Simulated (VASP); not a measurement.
# H7C2Cl in VASP: further runs

H7C2Cl is run at these levels: PBE+D3(BJ); tasks: single point, relaxation of the atoms.

Everything below comes from runs of VASP 6.6.1. Logs are shortened: lines on timing, memory, paths and dates and some standing lists are left out, and cuts for length are marked.

### Step 1. The cell of the first run

The cell holds a disordered packing, 30 atoms: a = 8.455 Å, b = 8.455 Å, c = 8.455 Å, α = 90.00°, β = 90.00°, γ = 90.00°.

### Step 2. Single point, PBE+D3(BJ)

INCAR reads:

```
SYSTEM = H7C2Cl
PREC = Accurate
ENCUT = 520
EDIFF = 1E-6
ISMEAR = -1
SIGMA = 0.05
LREAL = .False.
LASPH = .True.
NELM = 120
ALGO = Normal
ISIF = 2
LWAVE = .False.
LCHARG = .True.
GGA = PE
IVDW = 12
LELF = .True.
LVHAR = .True.
NBANDS = 54
GGA_COMPAT = .False.
```

KPOINTS reads:

```
regular mesh
0
Gamma
  1 1 1
  0 0 0
```

POSCAR reads:

```
H7C2Cl
1.0
    8.4553600000      0.0000000000      0.0000000000
    0.0000000000      8.4553600000      0.0000000000
    0.0000000000      0.0000000000      8.4553600000
C Cl H
6 3 21
Direct
    0.8494611702      0.0738229951      0.3338355789
    0.5397404723      0.0612274344      0.6026000076
    0.5514845021      0.6560453961      0.0887129584
    0.9497171025      0.4360665897      0.3936792756
    0.2176134428      1.0080942739      0.8337315029
    0.9422307270      0.3703331378      0.9411899671
    0.9784917496     -0.0032287212      0.1803707944
    0.6394641979      0.0712565757      0.7922548537
    0.4308982704      0.6909345078      0.2559678121
    0.7792926617     -0.0259007304      0.3904032472
    0.9136571358      0.1319991106      0.4353451538
    0.7641661621      0.1514187450      0.2852746660
    0.5702536616      0.1649249707      0.5333303372
    0.5840082504     -0.0418078000      0.5444830262
    0.4154997540      0.0461009348      0.6042557620
    0.4783474624      0.6150063392     -0.0054048556
    0.6462882716      0.7421682814      0.0674838209
    0.6258278772      0.5528564130      0.1314432502
    0.9749082239      0.5551744692      0.3483825644
    0.8405910570      0.4324121031      0.4639660523
    1.0518653257      0.3877422132      0.4554152632
    0.9584334671      0.3277565946      0.2958005336
    0.1985013057      1.0224993377      0.7069125383
    0.2740155357      0.8976436249      0.8634404685
    0.0912793778      1.0244862430      0.8654037202
    0.2897925103      1.1116617152      0.8743566211
    0.8160031034      0.3388264959      0.9331950384
    0.9979232108      0.3135171063      1.0465787382
    0.9574754948      0.5010549521      0.9306404458
    0.9948955455      0.3132450895      0.8400825039
```

Potentials or basis: VASP PAW PBE potentials, release 64 (C, Cl, H).

On the command line:

```sh
> cat potpaw_PBE.64/C/POTCAR potpaw_PBE.64/Cl/POTCAR potpaw_PBE.64/H/POTCAR > POTCAR
> mpirun -np 1 vasp_gam > vasp.out
```

OUTCAR:

```text
SYSTEM = H7C2Cl
   PREC = Accurate
   ENCUT = 520
   EDIFF = 1E-6
   ISMEAR = -1
   LREAL = .False.
   LASPH = .True.
   NELM = 120
   ISIF = 2
   GGA = PE
   IVDW = 12
 IVDW          = 12

 ion  position               nearest neighbor table
   1  0.849  0.074  0.334-  12 1.06  11 1.13  10 1.14   7 1.82
   2  0.540  0.061  0.603-  15 1.06  14 1.07  13 1.09   8 1.81
   3  0.551  0.656  0.089-  16 1.07  17 1.10  18 1.13   9 1.77
   4  0.950  0.436  0.394-  21 1.09  20 1.10  19 1.10  22 1.24
   5  0.218  0.008  0.834-  24 1.08  23 1.09  25 1.11  26 1.12
   6  0.942  0.370  0.941-  30 1.08  27 1.10  29 1.12  28 1.12
   7  0.978  0.997  0.180-   1 1.82
   8  0.639  0.071  0.792-   2 1.81
   9  0.431  0.691  0.256-   3 1.77
  10  0.779  0.974  0.390-   1 1.14
  11  0.914  0.132  0.435-   1 1.13
  12  0.764  0.151  0.285-   1 1.06
[... 16 lines left out ...]
  29  0.957  0.501  0.931-   6 1.12
  30  0.995  0.313  0.840-   6 1.08

  LATTYP: Found a simple cubic cell.
 ALAT       =     8.4553600000

  Lattice vectors:

 A1 = (   8.4553600000,   0.0000000000,   0.0000000000)
 A2 = (   0.0000000000,   8.4553600000,   0.0000000000)
 A3 = (   0.0000000000,   0.0000000000,   8.4553600000)

Analysis of symmetry for initial positions (statically):
=====================================================================
 Subroutine PRICEL returns:
 Original cell was already a primitive cell.

 Routine SETGRP: Setting up the symmetry group for a
 simple cubic supercell.

 Subroutine GETGRP returns: Found  1 space group operations
 (whereof  1 operations were pure point group operations)
 out of a pool of 48 trial point group operations.

The static configuration has the point symmetry C_1 .

Analysis of symmetry for dynamics (positions and initial velocities):
=====================================================================
 Subroutine PRICEL returns:
 Original cell was already a primitive cell.

 Routine SETGRP: Setting up the symmetry group for a
 simple cubic supercell.

 Subroutine GETGRP returns: Found  1 space group operations
 (whereof  1 operations were pure point group operations)
 out of a pool of 48 trial point group operations.

The dynamic configuration has the point symmetry C_1 .

 Subroutine INISYM returns: Found  1 space group operations
 (whereof  1 operations are pure point group operations),
 and found     1 'primitive' translations

----------------------------------------------------------------------------------------

                                     Primitive cell

  volume of cell :     604.5000

  direct lattice vectors                    reciprocal lattice vectors
     8.455360000  0.000000000  0.000000000     0.118268175  0.000000000  0.000000000
     0.000000000  8.455360000  0.000000000     0.000000000  0.118268175  0.000000000
     0.000000000  0.000000000  8.455360000     0.000000000  0.000000000  0.118268175

  length of vectors
     8.455360000  8.455360000  8.455360000     0.118268175  0.118268175  0.118268175

  position of ions in fractional coordinates (direct lattice)
     0.849461170  0.073822995  0.333835579
     0.539740472  0.061227434  0.602600008
     0.551484502  0.656045396  0.088712958
     0.949717103  0.436066590  0.393679276
     0.217613443  0.008094274  0.833731503
     0.942230727  0.370333138  0.941189967
[... 22 lines left out ...]
     0.957475495  0.501054952  0.930640446
     0.994895546  0.313245090  0.840082504

  ion indices of the primitive-cell ions
   primitive index   ion index
                 1           1
                 2           2
                 3           3
                 4           4
                 5           5
                 6           6
[... 22 lines left out ...]
                29          29
                30          30

----------------------------------------------------------------------------------------

 KPOINTS: regular mesh

Automatic generation of k-mesh.
 Grid dimensions read from file:
 generate k-points for:    1    1    1

 Generating k-lattice:

  Cartesian coordinates                     Fractional coordinates (reciprocal lattice)
     0.118268175  0.000000000  0.000000000     1.000000000  0.000000000  0.000000000
     0.000000000  0.118268175  0.000000000     0.000000000  1.000000000  0.000000000
     0.000000000  0.000000000  0.118268175     0.000000000  0.000000000  1.000000000

  Length of vectors
     0.118268175  0.118268175  0.118268175

  Shift w.r.t. Gamma in fractional coordinates (k-lattice)
     0.000000000  0.000000000  0.000000000

 Subroutine IBZKPT returns following result:
 ===========================================

 Found      1 irreducible k-points:

 Following reciprocal coordinates:
            Coordinates               Weight
  0.000000  0.000000  0.000000      1.000000
   k-points           NKPTS =      1   k-points in BZ     NKDIM =      1   number of bands    NBANDS=     54
   number of dos      NEDOS =    301   number of ions     NIONS =     30
   total plane-waves  NPLWV = 262144
   dimension x,y,z NGX =    64 NGY =   64 NGZ =   64
   dimension x,y,z NGXF=   128 NGYF=  128 NGZF=  128
   ions per type =               6   3  21
   NGX,Y,Z   is equivalent  to a cutoff of  12.58, 12.58, 12.58 a.u.
   NGXF,Y,Z  is equivalent  to a cutoff of  25.17, 25.17, 25.17 a.u.
 SYSTEM =  H7C2Cl
   PREC   = accura    normal or accurate (medium, high low for compatibility)
   ISTART =      0    job   : 0-new  1-cont  2-samecut
   ICHARG =      2    charge: 1-file 2-atom 10-const
   ISPIN  =      1    spin polarized calculation?
   LNONCOLLINEAR =      F non collinear calculations
   LSORBIT =      F    spin-orbit coupling
   LASPH  =      T    aspherical Exc in radial PAW
   ENCUT  =  520.0 eV  38.22 Ry    6.18 a.u.  15.72 15.72 15.72*2*pi/ulx,y,z
   NELM   =    120;   NELMIN=  2; NELMDL= -5     # of ELM steps
   EDIFF  = 0.1E-05   stopping-criterion for ELM
   LREAL  =      F    real-space projection
   EDIFFG = 0.1E-04   stopping-criterion for IOM
   NSW    =      0    number of steps for IOM
   IBRION =     -1    ionic relax: 0-MD 1-quasi-New 2-CG
   NFREE  =      0    steps in history (QN), initial steepest desc. (CG)
   ISIF   =      2    stress and relaxation
   ISYM   =      2    0-nonsym 1-usesym 2-fastsym
   POTIM  = 0.5000    time-step for ionic-motion
   TEBEG  =    0.0;   TEEND  =   0.0 temperature during run
   PSTRESS=    0.0 pullay stress
   NELECT =      66.0000    total number of electrons
   NUPDOWN=      -1.0000    fix difference up-down
   EMIN   =  10.00;   EMAX   =-10.00  energy-range for DOS
   EFERMI =   0.00;   METHOD = LEGACY
   ISMEAR =    -1;   SIGMA  =   0.05  broadening in eV -4-tet -1-fermi 0-gaus
   EFERMI_NEDOS =   21; number of points for ismear=-14 and -15
   IALGO  =     38    algorithm
   IMIX   =      4    mixing-type and parameters
     AMIX     =   0.40;   BMIX     =  1.00
     AMIX_MAG =   1.60;   BMIX_MAG =  1.00
  volume/ion in A,a.u.               =      20.15       135.98
  Fermi-wavevector in a.u.,A,eV,Ry     =   0.782451  1.478619  8.329898  0.612230
  Thomas-Fermi vector in A             =   1.886178
   LORBIT       =      0    0 simple, 1 ext, 2 COOP (PROOUT), +10 PAW based schemes
   GGA     = PE    functional components
   LHFCALC =     F    Hartree Fock is set to
   AEXX    =    0.0000 exact exchange contribution
   IVDW    =    12    specifies the selected vdW correction
   LEPSILON=     F    determine dielectric tensor
   LRPA    =     F    only Hartree local field effects (RPA)
 non-spin polarized calculation
  energy-cutoff  :      520.00
  volume of cell :      604.50
 maximum number of plane-waves:      8140
 NGX is ok and might be reduce to    64

 number of electron      66.0000001 magnetization

 Free energy of the ion-electron system (eV)
  ---------------------------------------------------
  ext. energy  EPLUGINS =         0.00000000
  ---------------------------------------------------
  free energy    TOTEN  =      -138.07383767 eV

  energy without entropy =     -138.07383767  energy(sigma->0) =     -138.07383767

 E-fermi :  -3.5109     XC(G=0):  -4.8526

 val. band max:       -4.7354215586   @ k =   0.0000   0.0000   0.0000
 cond. band min:       0.5438212626   @ k =   0.0000   0.0000   0.0000
 fundamental gap:      5.2792428212
 Fermi energy:        -3.5109147598

 k-point     1 :       0.0000    0.0000    0.0000
  band No.  band energies     occupation
      1     -19.2740      2.00000
      2     -19.1389      2.00000
      3     -19.0753      2.00000
      4     -15.0386      2.00000
      5     -14.9635      2.00000
      6     -14.8474      2.00000
[... 37 lines left out ...]
     44       3.2332      0.00000
     45       3.4097      0.00000
 [bands above 45 left out]

------------------------ aborting loop because EDIFF is reached ----------------------------------------

 Edisp (eV)   -0.82300

 E8    (eV) :    -0.1980

  FORCE on cell =-STRESS in cart. coord.  units (eV):
  Direction    XX          YY          ZZ          XY          YZ          ZX
  --------------------------------------------------------------------------------------
  -------------------------------------------------------------------------------------
  Total      -1.11376    -3.11688    -1.26976     0.03761    -1.32987    -1.68327
  in kB      -2.95193    -8.26103    -3.36539     0.09968    -3.52470    -4.46136
  external pressure =       -4.86 kB  Pullay stress =        0.00 kB

 VOLUME and BASIS-vectors are now :
 -----------------------------------------------------------------------------
  energy-cutoff  :      520.00
  volume of cell :      604.50
      direct lattice vectors                 reciprocal lattice vectors
     8.455360000  0.000000000  0.000000000     0.118268175  0.000000000  0.000000000
     0.000000000  8.455360000  0.000000000     0.000000000  0.118268175  0.000000000
     0.000000000  0.000000000  8.455360000     0.000000000  0.000000000  0.118268175

 POSITION                                       TOTAL-FORCE (eV/Angst)
 -----------------------------------------------------------------------------------
      7.18250      0.62420      2.82270         0.273218     -1.881137      1.813267
      4.56370      0.51770      5.09520         1.295139      0.242695      0.123643
      4.66300      5.54710      0.75010         2.081352     -1.830831      1.655962
      8.03020      3.68710      3.32870         0.722339     -2.511132     -2.002399
      1.84000      0.06844      7.04950        -0.798691      1.764336     -0.401313
      7.96690      3.13130      7.95810        -0.137912      0.019164      0.285445
[... 22 lines left out ...]
      8.09580      4.23660      7.86890         0.037851     -0.682761      0.337540
      8.41220      2.64860      7.10320         0.403140     -0.110152     -0.632204
 -----------------------------------------------------------------------------------
    total drift:                               -0.000940      0.000313     -0.000332

  FREE ENERGIE OF THE ION-ELECTRON SYSTEM (eV)
  ---------------------------------------------------
  free  energy   TOTEN  =      -138.8968368065 eV

  energy  without entropy=     -138.8968368065  energy(sigma->0) =     -138.89683681
```

Run time: 64 s. Hardware: 1 thread of Intel Xeon 8481C, shared host; peak memory 0.55 GiB.

What came out:

```yaml
Free_energy: -138.8968 eV
Pressure: -0.5 GPa
Largest_force: 3.343 eV/Å
Dispersion_energy_per_atom: -0.027 eV
```

Forces on the atoms (eV/Å):
```
C    0.273 -1.881  1.813
C    1.295  0.243  0.124
C    2.081 -1.831  1.656
C    0.722 -2.511 -2.002
C   -0.799  1.764 -0.401
C   -0.138  0.019  0.285
Cl  -0.501  0.370  0.814
Cl  -0.593  0.025 -0.538
Cl  -0.295  0.651  0.248
H    0.813  0.509 -0.746
H   -0.126 -0.465 -1.067
H   -0.592  0.917 -0.749
H    0.121  0.331  0.003
H    0.524 -0.740 -0.419
H   -1.248  0.129  0.784
H   -0.338  0.186 -0.963
H   -0.784  0.628 -0.270
H   -0.608  0.404 -0.655
H   -0.022 -0.322 -0.200
H    0.166 -0.176 -0.132
H    0.214  0.591  1.018
H   -0.921  2.919  1.344
H    0.646 -0.269 -0.537
H   -0.093 -0.446  0.176
H    0.546 -0.421  0.889
H   -0.494 -0.682 -0.068
H    0.092  0.164  0.298
H   -0.384  0.686 -0.411
H    0.038 -0.683  0.338
H    0.403 -0.110 -0.632
```

Levels at points of the mesh, in eV from the Fermi level:
```csv
k point,band 29,band 30,band 31,band 32,band 33,band 34,band 35,band 36,band 37,band 38
"(0.00, 0.00, 0.00)",-1.64,-1.57,-1.50,-1.48,-1.22,4.05,4.61,4.86,5.18,5.67
```

Caveat: the k points lie up to 0.74 Å⁻¹ apart.

[end of part 1 of 3]
